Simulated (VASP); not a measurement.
# S (Fm-3m) in VASP: settings compared, part 2 of 2

VASP 6.6.1. Earlier steps stand in the parts before.

## 3. Single point, PBEsol (16.49 Å³/atom)

This run uses another cell than the first one, of 16.49 Å³/atom.

INCAR reads:

```
PREC = Accurate
ENCUT = 500
EDIFF = 1E-6
ISMEAR = -1
SIGMA = 0.03
LREAL = False
LASPH = True
NELM = 120
ALGO = Normal
ISIF = 2
LWAVE = False
LCHARG = False
GGA = PS
NBANDS = 9
GGA_COMPAT = False
```

KPOINTS reads:

```
regular mesh
0
Gamma
  16 16 16
```

POSCAR reads:

```
S
1.0
    0.0000000000      2.0201978120      2.0201978120
    2.0201978120      0.0000000000      2.0201978120
    2.0201978120      2.0201978120      0.0000000000
S
1
Direct
    0.0000000000      0.0000000000      0.0000000000
```

Potentials or basis: VASP PAW PBE potentials, release 64 (S).

Started as:

```
cat potpaw_PBE.64/S/POTCAR > POTCAR
mpirun -np 1 vasp_std > vasp.out
```

OUTCAR:

```text
PREC = Accurate
   ENCUT = 500
   EDIFF = 1E-6
   ISMEAR = -1
   LREAL = False
   LASPH = True
   NELM = 120
   ISIF = 2
   GGA = PS

 ion  position               nearest neighbor table
   1  0.000  0.000  0.000-

  LATTYP: Found a face centered cubic cell.
 ALAT       =     4.0403956240

  Lattice vectors:

 A1 = (   0.0000000000,   2.0201978120,   2.0201978120)
 A2 = (   2.0201978120,   0.0000000000,   2.0201978120)
 A3 = (   2.0201978120,   2.0201978120,   0.0000000000)

Analysis of symmetry for initial positions (statically):
=====================================================================
 Subroutine PRICEL returns:
 Original cell was already a primitive cell.

 Routine SETGRP: Setting up the symmetry group for a
 face centered cubic supercell.

 Subroutine GETGRP returns: Found 48 space group operations
 (whereof 48 operations were pure point group operations)
 out of a pool of 48 trial point group operations.

The static configuration has the point symmetry O_h .

Analysis of symmetry for dynamics (positions and initial velocities):
=====================================================================
 Subroutine PRICEL returns:
 Original cell was already a primitive cell.

 Routine SETGRP: Setting up the symmetry group for a
 face centered cubic supercell.

 Subroutine GETGRP returns: Found 48 space group operations
 (whereof 48 operations were pure point group operations)
 out of a pool of 48 trial point group operations.

The dynamic configuration has the point symmetry O_h .

 Subroutine INISYM returns: Found 48 space group operations
 (whereof 48 operations are pure point group operations),
 and found     1 'primitive' translations

----------------------------------------------------------------------------------------

                                     Primitive cell

  volume of cell :      16.4897

  direct lattice vectors                    reciprocal lattice vectors
     0.000000000  2.020197812  2.020197812    -0.247500516  0.247500516  0.247500516
     2.020197812  0.000000000  2.020197812     0.247500516 -0.247500516  0.247500516
     2.020197812  2.020197812  0.000000000     0.247500516  0.247500516 -0.247500516

  length of vectors
     2.856991144  2.856991144  2.856991144     0.428683468  0.428683468  0.428683468

  position of ions in fractional coordinates (direct lattice)
     0.000000000  0.000000000  0.000000000

  ion indices of the primitive-cell ions
   primitive index   ion index
                 1           1

----------------------------------------------------------------------------------------

 KPOINTS: regular mesh

Automatic generation of k-mesh.
 Grid dimensions read from file:
 generate k-points for:   16   16   16

 Generating k-lattice:

  Cartesian coordinates                     Fractional coordinates (reciprocal lattice)
    -0.015468782  0.015468782  0.015468782     0.062500000  0.000000000  0.000000000
     0.015468782 -0.015468782  0.015468782     0.000000000  0.062500000  0.000000000
     0.015468782  0.015468782 -0.015468782     0.000000000  0.000000000  0.062500000

  Length of vectors
     0.026792717  0.026792717  0.026792717

  Shift w.r.t. Gamma in fractional coordinates (k-lattice)
     0.000000000  0.000000000  0.000000000

 Subroutine IBZKPT returns following result:
 ===========================================

 Found    145 irreducible k-points:

 Following reciprocal coordinates:
            Coordinates               Weight
  0.000000  0.000000  0.000000      1.000000
  0.062500  0.000000  0.000000      8.000000
  0.125000  0.000000  0.000000      8.000000
  0.187500  0.000000  0.000000      8.000000
  0.250000  0.000000  0.000000      8.000000
  0.312500  0.000000  0.000000      8.000000
[... 16 lines left out ...]
 -0.125000  0.062500  0.000000     24.000000
 -0.062500  0.062500  0.000000     12.000000
 [... further k-points ...]
   k-points           NKPTS =    145   k-points in BZ     NKDIM =    145   number of bands    NBANDS=      9
   number of dos      NEDOS =    301   number of ions     NIONS =      1
   total plane-waves  NPLWV =  13824
   dimension x,y,z NGX =    24 NGY =   24 NGZ =   24
   dimension x,y,z NGXF=    48 NGYF=   48 NGZF=   48
   ions per type =               1
   NGX,Y,Z   is equivalent  to a cutoff of  13.97, 13.97, 13.97 a.u.
   NGXF,Y,Z  is equivalent  to a cutoff of  27.93, 27.93, 27.93 a.u.
 SYSTEM =  unknown system
   PREC   = accura    normal or accurate (medium, high low for compatibility)
   ISTART =      0    job   : 0-new  1-cont  2-samecut
   ICHARG =      2    charge: 1-file 2-atom 10-const
   ISPIN  =      1    spin polarized calculation?
   LNONCOLLINEAR =      F non collinear calculations
   LSORBIT =      F    spin-orbit coupling
   LASPH  =      T    aspherical Exc in radial PAW
   ENCUT  =  500.0 eV  36.75 Ry    6.06 a.u.   5.21  5.21  5.21*2*pi/ulx,y,z
   NELM   =    120;   NELMIN=  2; NELMDL= -5     # of ELM steps
   EDIFF  = 0.1E-05   stopping-criterion for ELM
   LREAL  =      F    real-space projection
   EDIFFG = 0.1E-04   stopping-criterion for IOM
   NSW    =      0    number of steps for IOM
   IBRION =     -1    ionic relax: 0-MD 1-quasi-New 2-CG
   NFREE  =      0    steps in history (QN), initial steepest desc. (CG)
   ISIF   =      2    stress and relaxation
   ISYM   =      2    0-nonsym 1-usesym 2-fastsym
   POTIM  = 0.5000    time-step for ionic-motion
   TEBEG  =    0.0;   TEEND  =   0.0 temperature during run
   PSTRESS=    0.0 pullay stress
   NELECT =       6.0000    total number of electrons
   NUPDOWN=      -1.0000    fix difference up-down
   EMIN   =  10.00;   EMAX   =-10.00  energy-range for DOS
   EFERMI =   0.00;   METHOD = LEGACY
   ISMEAR =    -1;   SIGMA  =   0.03  broadening in eV -4-tet -1-fermi 0-gaus
   EFERMI_NEDOS =   21; number of points for ismear=-14 and -15
   IALGO  =     38    algorithm
   IMIX   =      4    mixing-type and parameters
     AMIX     =   0.40;   BMIX     =  1.00
     AMIX_MAG =   1.60;   BMIX_MAG =  1.00
  volume/ion in A,a.u.               =      16.49       111.28
  Fermi-wavevector in a.u.,A,eV,Ry     =   1.168749  2.208616 18.585216  1.365975
  Thomas-Fermi vector in A             =   2.305232
   LORBIT       =      0    0 simple, 1 ext, 2 COOP (PROOUT), +10 PAW based schemes
   GGA     = PS    functional components
   LHFCALC =     F    Hartree Fock is set to
   AEXX    =    0.0000 exact exchange contribution
   IVDW    =     0    specifies the selected vdW correction
   LEPSILON=     F    determine dielectric tensor
   LRPA    =     F    only Hartree local field effects (RPA)
 non-spin polarized calculation
  energy-cutoff  :      500.00
  volume of cell :       16.49
 maximum number of plane-waves:       444
 NGX is ok and might be reduce to    24
   NGX = 11   NGY = 11   NGZ = 11

 number of electron       6.0000000 magnetization

 Free energy of the ion-electron system (eV)
  ---------------------------------------------------
  ext. energy  EPLUGINS =         0.00000000
  ---------------------------------------------------
  free energy    TOTEN  =        -3.30218139 eV

  energy without entropy =       -3.30043446  energy(sigma->0) =       -3.30130793

 E-fermi :   6.8326     XC(G=0): -11.1224

 val. band max:        6.8309066698   @ k =  -0.3750   0.1250   0.0000
 cond. band min:       6.8440370976   @ k =  -0.3125   0.1250   0.0000
 fundamental gap:      0.0131304278
 Fermi energy:         6.8326285610

 k-point     1 :       0.0000    0.0000    0.0000
  band No.  band energies     occupation
      1      -9.5091      2.00000
      2       9.8312      0.00000
      3       9.8312      0.00000
      4       9.8312      0.00000
      5      18.9072      0.00000
      6      18.9072      0.00000
      7      18.9072      0.00000
      8      20.4082      0.00000
      9      24.1221      0.00000

 k-point     2 :       0.0625    0.0000    0.0000
  band No.  band energies     occupation
      1      -9.4202      2.00000
      2       9.3295      0.00000
      3       9.7666      0.00000
      4       9.7666      0.00000
      5      18.7039      0.00000
      6      19.0614      0.00000
      7      19.0614      0.00000
      8      20.7259      0.00000
      9      23.8328      0.00000
[... 253 lines left out ...]
 k-point    24 :      -0.0625    0.0625    0.0000
  band No.  band energies     occupation
      1      -9.2726      2.00000
      2       8.7571      0.00000
      3       9.3359      0.00000
      4       9.8072      0.00000
      5      18.4331      0.00000
      6      19.1598      0.00000
      7      19.3882      0.00000
      8      21.2064      0.00000
      9      23.0363      0.00000

 [... further k-points ...]

------------------------ aborting loop because EDIFF is reached ----------------------------------------

  FORCE on cell =-STRESS in cart. coord.  units (eV):
  Direction    XX          YY          ZZ          XY          YZ          ZX
  --------------------------------------------------------------------------------------
  -------------------------------------------------------------------------------------
  Total       -0.8064976     -0.8064976     -0.8064976     -0.0000000     -0.0000000      0.0000000
  in kB      -78.3613591    -78.3613591    -78.3613591     -0.0000000     -0.0000000      0.0000000
  external PRESSURE =     -78.3613591 kB  Pullay stress =       0.0000000 kB

 VOLUME and BASIS-vectors are now :
 -----------------------------------------------------------------------------
  energy-cutoff  :      500.00
  volume of cell :       16.49
      direct lattice vectors                 reciprocal lattice vectors
     0.000000000  2.020197812  2.020197812    -0.247500516  0.247500516  0.247500516
     2.020197812  0.000000000  2.020197812     0.247500516 -0.247500516  0.247500516
     2.020197812  2.020197812  0.000000000     0.247500516  0.247500516 -0.247500516

 POSITION                                       TOTAL-FORCE (eV/Angst)
 -----------------------------------------------------------------------------------
      0.00000      0.00000      0.00000        -0.000000      0.000000      0.000000
 -----------------------------------------------------------------------------------
    total drift:                                0.000000     -0.000000     -0.000000

  FREE ENERGIE OF THE ION-ELECTRON SYSTEM (eV)
  ---------------------------------------------------
  free  energy   TOTEN  =        -3.3021813918 eV

  energy  without entropy=       -3.3004344585  energy(sigma->0) =       -3.30130793
```

Wall time 19 s (1 thread of Intel Xeon 8259CL, shared host); peak memory 0.14 GiB.

Results:

```yaml
Free_energy: -3.3022 eV
Pressure: -7.8 GPa
Band_gap_on_the_k_mesh: zero (bands 3 and 4 overlap by 5.40 eV)
```

Caveat: the cell stands under tension; the PAW data sets were made with another functional, which shifts forces and pressure a little.

## 4. Single point, r2SCAN

POSCAR reads:

```
S
1.0
    0.0000000000      1.9939585068      1.9939585068
    1.9939585068      0.0000000000      1.9939585068
    1.9939585068      1.9939585068      0.0000000000
S
1
Direct
    0.0000000000      0.0000000000      0.0000000000
```

INCAR.step1 reads:

```
SYSTEM = S
PREC     = Accurate       ! precision mode
ENCUT    = 550            ! plane-wave cutoff, eV
ISMEAR   = -1             ! smearing method
SIGMA    = 0.03           ! smearing width, eV
LREAL    = .False.        ! projectors in reciprocal space
LASPH    = .True.         ! aspherical terms in the spheres
NELM     = 120            ! most SCF steps
NBANDS   = 9              ! bands
GGA      = PE             ! functional
ALGO     = Normal         ! electronic algorithm
EDIFF    = 1E-5           ! SCF threshold, eV
LWAVE    = .True.         ! write WAVECAR
LCHARG   = .False.        ! write CHGCAR
GGA_COMPAT= .False.
```

INCAR.step2 reads:

```
SYSTEM = S
PREC     = Accurate       ! precision mode
ENCUT    = 550            ! plane-wave cutoff, eV
EDIFF    = 1E-6           ! SCF threshold, eV
ISMEAR   = -1             ! smearing method
SIGMA    = 0.03           ! smearing width, eV
LREAL    = .False.        ! projectors in reciprocal space
LASPH    = .True.         ! aspherical terms in the spheres
NELM     = 120            ! most SCF steps
ALGO     = Normal         ! electronic algorithm
ISIF     = 2              ! what is computed and relaxed
LWAVE    = .False.        ! write WAVECAR
LCHARG   = .True.         ! write CHGCAR
METAGGA  = R2SCAN         ! meta-GGA
LMIXTAU  = .True.       
LELF     = .True.         ! ELF
LVHAR    = .True.       
NBANDS   = 9              ! bands
ISTART   = 1            
GGA_COMPAT= .False.
```

KPOINTS reads:

```
Automatic mesh
0
Gamma
  16 16 16
  0 0 0
```

Started as:

```
cat potpaw_PBE.64/S/POTCAR > POTCAR
cp INCAR.step1 INCAR
mpirun -np 1 vasp_std > vasp.out
cp INCAR.step2 INCAR
mpirun -np 1 vasp_std > vasp.out
```

Wall time 95 s (1 thread of Intel Xeon 8259CL, shared host); peak memory 0.15 GiB.

Results (log left out):

| Quantity | Value |
| --- | --- |
| Free energy | -6.5660 eV |
| Pressure | 0.7 GPa |
| Band gap on the k mesh | zero (bands 3 and 4 overlap by 5.95 eV) |

Levels at points of the mesh, in eV from the Fermi level:
```
           k point  band 1  band 2  band 3  band 4  band 5  band 6  band 7  band 8
(0.00, 0.00, 0.00)  -17.51    3.35    3.35    3.35   12.67   12.67   12.67   15.70
(0.50, 0.00, 0.00)  -13.23   -7.71    1.96    1.96   10.18   11.90   11.90   18.41
(0.50, 0.50, 0.00)  -11.50   -6.71   -0.91   -0.91    5.94    6.34   22.89   24.36
```

Caveat: the PAW data sets were made with another functional, which shifts forces and pressure a little.

## 5. Summary

```tsv
level	potentials or basis	cell	cutoff (eV)	gap on the mesh (eV)	pressure (GPa)
LDA	VASP PAW LDA potentials, release 64 (S)	a = 2.820 Å, angles 60.0°, 1 atom	500	none	-6.5
PBEsol	VASP PAW PBE potentials, release 64 (S)	a = 2.857 Å, angles 60.0°, 1 atom	500	none	-7.8
r2SCAN	VASP PAW PBE potentials, release 64 (S)	a = 2.820 Å, angles 60.0°, 1 atom	550	none	0.7
```

Alike in all rows: task single point; no spin polarisation; k mesh 16 × 16 × 16; smearing fermi-dirac 0.03 eV.

Caveats: the cell stands under tension (at least some runs); the PAW data sets were made with another functional, which shifts forces and pressure a little (at least some runs).

Total energies depend on the potentials used, so only differences within one code and one set of settings carry meaning.

The gap in the log of VASP goes by the Fermi energy; the results here count the filled bands.